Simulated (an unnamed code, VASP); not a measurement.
## One calculation of CsPbCl3, two programs

File POSCAR:

```
CsPbCl3
1.0
    4.0538687886      2.3405022363      3.3097690023
   -4.0538687886      2.3405022363      3.3097690023
    0.0000000000     -4.6810044727      3.3097690023
Cs Pb Cl
1 1 3
Direct
    0.5000000000      0.5000000000      0.5000000000
    0.0000000000      0.0000000000      0.0000000000
    0.5000000000      0.0000514085      0.9999485915
    0.0000514085      0.9999485915      0.5000000000
    0.9999485915      0.5000000000      0.0000514085
```

Contents of INCAR.step1:

```
SYSTEM = CsPbCl3
  ALGO = Normal
  EDIFF = 1E-4
  ENCUT = 520
  GGA = PE
  ISMEAR = 0
  LASPH = .True.
  LCHARG = .False.
  LREAL = .False.
  LWAVE = .True.
  NBANDS = 30
  NELM = 80
  PREC = Accurate
  SIGMA = 0.01
```

File INCAR.step2:

```
SYSTEM = CsPbCl3
  ALGO = Normal
  EDIFF = 1E-7
  ENCUT = 520
  ISIF = 2
  ISMEAR = 0
  ISTART = 1
  LASPH = .True.
  LCHARG = .False.
  LMIXTAU = .True.
  LREAL = .False.
  LWAVE = .False.
  METAGGA = R2SCAN
  NBANDS = 30
  NELM = 80
  PREC = Accurate
  SIGMA = 0.01
```

File KPOINTS:

```
k-points
0
Gamma
  4 4 4
  0 0 0
```

Input for the unnamed code:

```yaml
crystal:
  lattice:
    - [4.0538687886, 2.3405022363, 3.3097690023]
    - [-4.0538687886, 2.3405022363, 3.3097690023]
    - [0.0, -4.6810044727, 3.3097690023]
  atoms:
    - { symbol: Cs, position: [0.5, 0.5, 0.5] }
    - { symbol: Pb, position: [0.0, 0.0, 0.0] }
    - { symbol: Cl, position: [0.5, 5.14085e-05, 0.9999485915] }
    - { symbol: Cl, position: [5.14085e-05, 0.9999485915, 0.5] }
    - { symbol: Cl, position: [0.9999485915, 0.5, 5.14085e-05] }
kpoints:
  mp_grid: { grid: [4, 4, 4] }
hamiltonian:
  xc: r2scan
scf:
  occupations: { method: fixed }
  n_extra_bands: 5
output:
  forces: true
  stress: true
  eigenvalues: true
```

Alike in both runs: task single point; functional r2SCAN; k mesh 4 × 4 × 4; no spin polarisation.

|  | VASP | unnamed code |
| --- | --- | --- |
| version | VASP 6.6.1 | unnamed code |
| potentials or method | VASP PAW PBE potentials, release 64 (Cs_sv, Pb_d, Cl) | plane waves, PAW |
| plane-wave cutoff (eV) | 520 | 500 |
| occupations | gaussian, width 0.01 eV | fixed |
| valence electrons in the cell | 44 | 44 |

```csv
,VASP,unnamed code,unnamed code less VASP
gap on the k mesh at the Fermi level (eV),2.60,2.58,-0.014
pressure (GPa),-0.7,-0.7,+0.04
```

VASP's potentials were made for PBE, not for r2SCAN.

Neither program's run includes spin-orbit coupling.

Run times:

|  | unnamed code | VASP |
| --- | --- | --- |
| wall time | 8.8 s | not given |
| run on | 2 threads | 1 core |
| processor | Arm Neoverse V1 | Intel Xeon 6975P-C (Granite Rapids) |
| launch command | `dft run input.yaml --threads 2 --pin off --max-ram 3686MiB --backend cpu --events-out ev --progress --plain --runs-dir out` | `mpirun -np 1 vasp_std > vasp.out` |

Each time is that of a single run on a shared host, so it is rough. A time includes anything else that the run computed. The unnamed code was a development build.
